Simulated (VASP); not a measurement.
# WSe2 in VASP: single point with PBEsol+D4

Aim: the single point of WSe2 with PBEsol+D4.

Program: VASP 6.6.1. These are calculated values, not measurements. Logs are shortened: lines on timing, memory, paths and dates and some standing lists are left out, and cuts for length are marked.

**1. The cell of the first run**

The cell holds a slab with vacuum, 3 atoms: a = 3.250 Å, b = 3.250 Å, c = 27.965 Å, α = 90.00°, β = 90.00°, γ = 120.00°.

**2. Single point, PBEsol+D4**

File INCAR:

```
SYSTEM = WSe2
PREC = Accurate
ENCUT = 400
EDIFF = 1E-6
ISMEAR = 0
SIGMA = 0.04
LREAL = .False.
LASPH = .True.
NELM = 120
ALGO = Normal
ISIF = 2
LWAVE = .False.
LCHARG = .False.
LDIPOL = .True.
IDIPOL = 3
DIPOL = 0.5 0.5 0.684
GGA = PS
IVDW = 13
NBANDS = 20
GGA_COMPAT = .False.
NELMDL = -8
```

File KPOINTS:

```
regular mesh
0
Gamma
  18 18 1
  0 0 0
```

File POSCAR:

```
WSe2
1.0
    3.2499138488      0.0000000000      0.0000000000
   -1.6249569244      2.8145079532      0.0000000000
    0.0000000000      0.0000000000     27.9650906593
Se W
2 1
Direct
    0.6666666667      0.3333333333      0.6234251038
    0.6666666667      0.3333333333      0.7439324918
    0.0000000000      1.0000000000      0.6838985028
```

Potentials or basis: VASP PAW PBE potentials, release 64 (Se, W_sv).

Launch:

```bash
> cat potpaw_PBE.64/Se/POTCAR potpaw_PBE.64/W_sv/POTCAR > POTCAR
> mpirun -np 1 vasp_std > vasp.out
```

OUTCAR:

```text
SYSTEM = WSe2
   PREC = Accurate
   ENCUT = 400
   EDIFF = 1E-6
   ISMEAR = 0
   LREAL = .False.
   LASPH = .True.
   NELM = 120
   ISIF = 2
   GGA = PS
   IVDW = 13
   NELMDL = -8

 ion  position               nearest neighbor table
   1  0.667  0.333  0.623-   3 2.53   3 2.53   3 2.53
   2  0.667  0.333  0.744-   3 2.52   3 2.52   3 2.52
   3  0.000  0.000  0.684-   2 2.52   2 2.52   2 2.52   1 2.53   1 2.53   1 2.53

  LATTYP: Found a hexagonal cell.
 ALAT       =     3.2499138488
 C/A-ratio  =     8.6048713782

  Lattice vectors:

 A1 = (   3.2499138488,   0.0000000000,   0.0000000000)
 A2 = (  -1.6249569244,   2.8145079532,   0.0000000000)
 A3 = (   0.0000000000,   0.0000000000,  27.9650906593)

Analysis of symmetry for initial positions (statically):
=====================================================================
 Subroutine PRICEL returns:
 Original cell was already a primitive cell.

 Routine SETGRP: Setting up the symmetry group for a
 hexagonal supercell.

 Subroutine GETGRP returns: Found  6 space group operations
 (whereof  6 operations were pure point group operations)
 out of a pool of 24 trial point group operations.

The static configuration has the point symmetry C_3v.

Analysis of symmetry for dynamics (positions and initial velocities):
=====================================================================
 Subroutine PRICEL returns:
 Original cell was already a primitive cell.

 Routine SETGRP: Setting up the symmetry group for a
 hexagonal supercell.

 Subroutine GETGRP returns: Found  6 space group operations
 (whereof  6 operations were pure point group operations)
 out of a pool of 24 trial point group operations.

The dynamic configuration has the point symmetry C_3v.

 Subroutine INISYM returns: Found  6 space group operations
 (whereof  6 operations are pure point group operations),
 and found     1 'primitive' translations

----------------------------------------------------------------------------------------

                                     Primitive cell

  volume of cell :     255.7941

  direct lattice vectors                    reciprocal lattice vectors
     3.249913849  0.000000000  0.000000000     0.307700464  0.177650946  0.000000000
    -1.624956924  2.814507953  0.000000000     0.000000000  0.355301892  0.000000000
     0.000000000  0.000000000 27.965090659     0.000000000  0.000000000  0.035758869

  length of vectors
     3.249913849  3.249913849 27.965090659     0.355301892  0.355301892  0.035758869

  position of ions in fractional coordinates (direct lattice)
     0.666666667  0.333333333  0.623425104
     0.666666667  0.333333333  0.743932492
     0.000000000  0.000000000  0.683898503

  ion indices of the primitive-cell ions
   primitive index   ion index
                 1           1
                 2           2
                 3           3

----------------------------------------------------------------------------------------

 KPOINTS: regular mesh

Automatic generation of k-mesh.
 Grid dimensions read from file:
 generate k-points for:   18   18    1

 Generating k-lattice:

  Cartesian coordinates                     Fractional coordinates (reciprocal lattice)
     0.017094470  0.009869497  0.000000000     0.055555556  0.000000000  0.000000000
     0.000000000  0.019738994  0.000000000     0.000000000  0.055555556  0.000000000
     0.000000000  0.000000000  0.035758869     0.000000000  0.000000000  1.000000000

  Length of vectors
     0.019738994  0.019738994  0.035758869

  Shift w.r.t. Gamma in fractional coordinates (k-lattice)
     0.000000000  0.000000000  0.000000000

 Subroutine IBZKPT returns following result:
 ===========================================

 Found     37 irreducible k-points:

 Following reciprocal coordinates:
            Coordinates               Weight
  0.000000  0.000000  0.000000      1.000000
  0.055556  0.000000  0.000000      6.000000
  0.111111  0.000000  0.000000      6.000000
  0.166667 -0.000000  0.000000      6.000000
  0.222222 -0.000000  0.000000      6.000000
  0.277778 -0.000000  0.000000      6.000000
[... 16 lines left out ...]
  0.333333  0.111111  0.000000     12.000000
  0.388889  0.111111  0.000000     12.000000
 [... further k-points ...]
   k-points           NKPTS =     37   k-points in BZ     NKDIM =     37   number of bands    NBANDS=     20
   number of dos      NEDOS =    301   number of ions     NIONS =      3
   total plane-waves  NPLWV = 110592
   dimension x,y,z NGX =    24 NGY =   24 NGZ =  192
   dimension x,y,z NGXF=    48 NGYF=   48 NGZF=  384
   ions per type =               2   1
   NGX,Y,Z   is equivalent  to a cutoff of  12.28, 12.28, 11.41 a.u.
   NGXF,Y,Z  is equivalent  to a cutoff of  24.55, 24.55, 22.83 a.u.
 SYSTEM =  WSe2
   PREC   = accura    normal or accurate (medium, high low for compatibility)
   ISTART =      0    job   : 0-new  1-cont  2-samecut
   ICHARG =      2    charge: 1-file 2-atom 10-const
   ISPIN  =      1    spin polarized calculation?
   LNONCOLLINEAR =      F non collinear calculations
   LSORBIT =      F    spin-orbit coupling
   LASPH  =      T    aspherical Exc in radial PAW
   ENCUT  =  400.0 eV  29.40 Ry    5.42 a.u.   5.30  5.30 45.60*2*pi/ulx,y,z
   NELM   =    120;   NELMIN=  2; NELMDL= -8     # of ELM steps
   EDIFF  = 0.1E-05   stopping-criterion for ELM
   LREAL  =      F    real-space projection
   EDIFFG = 0.1E-04   stopping-criterion for IOM
   NSW    =      0    number of steps for IOM
   IBRION =     -1    ionic relax: 0-MD 1-quasi-New 2-CG
   NFREE  =      0    steps in history (QN), initial steepest desc. (CG)
   ISIF   =      2    stress and relaxation
   ISYM   =      2    0-nonsym 1-usesym 2-fastsym
   POTIM  = 0.5000    time-step for ionic-motion
   TEBEG  =    0.0;   TEEND  =   0.0 temperature during run
   PSTRESS=    0.0 pullay stress
   NELECT =      26.0000    total number of electrons
   NUPDOWN=      -1.0000    fix difference up-down
   EMIN   =  10.00;   EMAX   =-10.00  energy-range for DOS
   EFERMI =   0.00;   METHOD = LEGACY
   ISMEAR =     0;   SIGMA  =   0.04  broadening in eV -4-tet -1-fermi 0-gaus
   EFERMI_NEDOS =   21; number of points for ismear=-14 and -15
   IALGO  =     38    algorithm
   IMIX   =      4    mixing-type and parameters
     AMIX     =   0.40;   BMIX     =  1.00
     AMIX_MAG =   1.60;   BMIX_MAG =  1.00
  volume/ion in A,a.u.               =      85.26       575.39
  Fermi-wavevector in a.u.,A,eV,Ry     =   0.764016  1.443781  7.941998  0.583720
  Thomas-Fermi vector in A             =   1.863825
   LORBIT       =      0    0 simple, 1 ext, 2 COOP (PROOUT), +10 PAW based schemes
   GGA     = PS    functional components
   LHFCALC =     F    Hartree Fock is set to
   AEXX    =    0.0000 exact exchange contribution
   IVDW    =    13    specifies the selected vdW correction
   LEPSILON=     F    determine dielectric tensor
   LRPA    =     F    only Hartree local field effects (RPA)
 non-spin polarized calculation
 Gauss-broadening in eV      SIGMA  =   0.04
  energy-cutoff  :      400.00
  volume of cell :      255.79
 maximum number of plane-waves:      4687
 NGX is ok and might be reduce to    24
   NGX = 11   NGY = 11   NGZ = 91

 dipolmoment           0.000000      0.000000     -0.000085 electrons x Angstroem

 number of electron      25.9999999 magnetization

 dipolmoment           0.000000      0.000000      0.000556 electrons x Angstroem

 Free energy of the ion-electron system (eV)
  ---------------------------------------------------
  ext. energy  EPLUGINS =         0.00000000
  ---------------------------------------------------
  free energy    TOTEN  =       -23.22937753 eV

  energy without entropy =      -23.22937753  energy(sigma->0) =      -23.22937753

 E-fermi :  -2.3256     XC(G=0):  -2.9259

 val. band max:       -2.5086906898   @ k =   0.3333   0.3333   0.0000
 cond. band min:      -0.8719165391   @ k =   0.1667   0.1667   0.0000
 fundamental gap:      1.6367741508
 Fermi energy:        -2.3256375567

 k-point     1 :       0.0000    0.0000    0.0000
  band No.  band energies     occupation
      1     -76.4395      2.00000
      2     -40.7177      2.00000
      3     -40.5440      2.00000
      4     -40.5440      2.00000
      5     -17.4589      2.00000
      6     -16.1812      2.00000
[... 12 lines left out ...]
     19       2.2898      0.00000
     20       2.6440      0.00000

 k-point     2 :       0.0556    0.0000    0.0000
  band No.  band energies     occupation
      1     -76.4391      2.00000
      2     -40.7161      2.00000
      3     -40.5522      2.00000
      4     -40.5459      2.00000
      5     -17.4094      2.00000
      6     -16.1558      2.00000
[... 12 lines left out ...]
     19       2.3542      0.00000
     20       2.7262      0.00000

 k-point     3 :       0.1111    0.0000    0.0000
  band No.  band energies     occupation
      1     -76.4380      2.00000
      2     -40.7116      2.00000
      3     -40.5757      2.00000
      4     -40.5514      2.00000
      5     -17.2635      2.00000
      6     -16.0809      2.00000
[... 12 lines left out ...]
     19       2.5392      0.00000
     20       2.9301      0.00000

 k-point     4 :       0.1667   -0.0000    0.0000
  band No.  band energies     occupation
      1     -76.4363      2.00000
      2     -40.7047      2.00000
      3     -40.6116      2.00000
      4     -40.5598      2.00000
      5     -17.0298      2.00000
      6     -15.9612      2.00000
[... 429 lines left out ...]
 k-point    23 :       0.3333    0.1111    0.0000
  band No.  band energies     occupation
      1     -76.4280      2.00000
      2     -40.7733      2.00000
      3     -40.6699      2.00000
      4     -40.6172      2.00000
      5     -15.5609      2.00000
      6     -15.2298      2.00000
[... 12 lines left out ...]
     19       4.5744      0.00000
     20       4.8597      0.00000

 k-point    24 :       0.3889    0.1111    0.0000
  band No.  band energies     occupation
      1     -76.4270      2.00000
      2     -40.7928      2.00000
      3     -40.6657      2.00000
      4     -40.6241      2.00000
      5     -15.3232      2.00000
      6     -15.1187      2.00000
[... 12 lines left out ...]
     19       4.9771      0.00000
     20       5.2699      0.00000

 [... further k-points ...]

------------------------ aborting loop because EDIFF is reached ----------------------------------------

 vacuum level on the upper side and lower side of the slab       (xc-potential included)        -0.002        -0.013

  DFT-D4 for vdW energy calculation

  Edisp (eV):   -0.58249

  FORCE on cell =-STRESS in cart. coord.  units (eV):
  Direction    XX          YY          ZZ          XY          YZ          ZX
  --------------------------------------------------------------------------------------
  -------------------------------------------------------------------------------------
  Total      -0.02846    -0.02846    -0.23771    -0.00000     0.00000    -0.00000
  in kB      -0.17827    -0.17827    -1.48890    -0.00000     0.00000    -0.00000
  external pressure =       -0.62 kB  Pullay stress =        0.00 kB

 VOLUME and BASIS-vectors are now :
 -----------------------------------------------------------------------------
  energy-cutoff  :      400.00
  volume of cell :      255.79
      direct lattice vectors                 reciprocal lattice vectors
     3.249913849  0.000000000  0.000000000     0.307700464  0.177650946  0.000000000
    -1.624956924  2.814507953  0.000000000     0.000000000  0.355301892  0.000000000
     0.000000000  0.000000000 27.965090659     0.000000000  0.000000000  0.035758869

 POSITION                                       TOTAL-FORCE (eV/Angst)
 -----------------------------------------------------------------------------------
      1.62496      0.93817     17.43414        -0.000000      0.000000      0.156242
      1.62496      0.93817     20.80414         0.000000      0.000000      0.027882
      0.00000      0.00000     19.12528        -0.000000     -0.000000     -0.184124
 -----------------------------------------------------------------------------------
    total drift:                               -0.000000      0.000000      0.000181

  FREE ENERGIE OF THE ION-ELECTRON SYSTEM (eV)
  ---------------------------------------------------
  free  energy   TOTEN  =       -23.8118678843 eV

  energy  without entropy=      -23.8118678843  energy(sigma->0) =      -23.81186788

 vacuum level on the upper side and lower side of the slab         2.599         2.588
```

Run time: 5.2 min. Hardware: 1 thread of Intel Xeon (Emerald Rapids), shared host; peak memory 0.39 GiB.

What came out:

* Free energy: -23.8119 eV
* Largest force: 0.184 eV/Å
* Band gap on the k mesh: 1.64 eV (least direct gap 1.79 eV)
* Dispersion energy per atom: -0.194 eV

Forces in eV/Å, atoms in the order of the input:
```
Se   0.000  0.000  0.156
Se   0.000  0.000  0.028
W    0.000  0.000 -0.184
```

Caveat: the PAW data sets were made with another functional, which shifts forces and pressure a little; spin-orbit coupling is left out, which moves the levels of the heavy elements.
